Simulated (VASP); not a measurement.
Write the native input for VASP 6.6.1 that does the following.

| Item | Value |
| --- | --- |
| Task | relaxation of cell and atoms |
| Functional | PBEsol |
| Potentials or basis | VASP PAW PBE potentials, release 64 (Ti_sv, Co) |
| Cutoff | 600 eV |
| k mesh | 14 × 14 × 14 |
| Occupations | fermi-dirac, width 0.05 eV |
| Spin | collinear spin, ferrimagnetic start |
| Starting moments | [-1.0, 2.0] μB |
| Dipole correction | no |
| Further INCAR settings | ALGO = Normal; EDIFF = 1e-07; IBRION = 2; EDIFFG = -0.005; NSW = 70; ISIF = 3 |

The structure of TiCo lies in POSCAR:

```
TiCo
1.0
    2.9861109900      0.0000000000      0.0000000000
    0.0000000000      2.9861109900      0.0000000000
    0.0000000000      0.0000000000      2.9861109900
Ti Co
1 1
Direct
    0.0000000000      0.0000000000      0.0000000000
    0.5000000000      0.5000000000      0.5000000000
```

The input as run:

INCAR

```
SYSTEM = TiCo
  PREC = Accurate
  ENCUT = 600
  EDIFF = 1E-7
  ISMEAR = -1
  SIGMA = 0.05
  LREAL = .False.
  LASPH = .True.
  NELM = 200
  ALGO = Normal
  ISIF = 3
  LWAVE = .False.
  LCHARG = .False.
  ISPIN = 2
  MAGMOM = -1 2
  LORBIT = 11
  LMAXMIX = 4
  GGA = PS
  IBRION = 2
  NSW = 70
  EDIFFG = -0.005
  GGA_COMPAT = .False.
  NELMIN = 4
```

KPOINTS

```
Automatic mesh
0
Gamma
  14 14 14
  0 0 0
```

Potentials or basis: VASP PAW PBE potentials, release 64 (Ti_sv, Co).

Run with:

```sh
$ cat potpaw_PBE.64/Ti_sv/POTCAR potpaw_PBE.64/Co/POTCAR > POTCAR
$ mpirun -np 1 vasp_std > vasp.out
```

Results of the run:

The relaxed volume is 12.64 Å³/atom, the relaxed cell is a = 2.935 Å, b = 2.935 Å, c = 2.935 Å, α = 90.00°, β = 90.00°, γ = 90.00° and the space group after relaxing (to 0.1 Å) is Pm-3m (No. 221). The energy gained by relaxing is 18.3 meV/atom. The ionic steps are 3, the pressure after relaxing is 0.0 GPa and the net moment is 0.57 μB per cell. The site moments are Ti -0.01; Co +0.60 μB and the valence electrons inside the program's atomic spheres are Ti 10.36; Co 8.38.

Caveat: the PAW data sets were made with another functional, which shifts forces and pressure a little.

Run time: 11 min on 1 thread of Oxide Virtual Turin-like Processor, on a shared host, peak memory 0.2 GiB.
